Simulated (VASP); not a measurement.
Input of a VASP 6.6.1 run:

The input INCAR:

```
SYSTEM = TiSi
PREC = Accurate
ENCUT = 500
EDIFF = 1E-6
ISMEAR = -1
SIGMA = 0.05
LREAL = .False.
LASPH = .True.
NELM = 120
ALGO = Normal
ISIF = 2
LWAVE = .False.
LCHARG = .False.
GGA = RP
NBANDS = 15
GGA_COMPAT = .False.
```

The input KPOINTS:

```
Automatic mesh
0
Gamma
  14 14 14
  0 0 0
```

Contents of POSCAR:

```
TiSi
1.0
    3.1142322489      0.0000000000      0.0000000000
    0.0000000000      3.1142322489      0.0000000000
    0.0000000000      0.0000000000      3.1142322489
Ti Si
1 1
Direct
    0.0000000000      0.0000000000      0.0000000000
    0.5000000000      0.5000000000      0.5000000000
```

Potentials or basis: VASP PAW PBE potentials, release 64 (Ti_sv, Si).

Run with:

```bash
$ cat potpaw_PBE.64/Ti_sv/POTCAR potpaw_PBE.64/Si/POTCAR > POTCAR
$ mpirun -np 1 vasp_std > vasp.out
```

**Question.** Estimate the band gap on the k mesh.

**Answer.** Zero (bands 8 and 9 overlap by 2.37 eV).

**Question.** Predict the pressure.

**Answer.** 2.5 GPa.

Caveat: the PAW data sets were made with another functional, which shifts forces and pressure a little.

Cost: the RPBE single point behind this (2 atoms in its input) took 26 s of wall time on one MPI rank of Intel Xeon 8481C. The host was shared, so the time is rough.
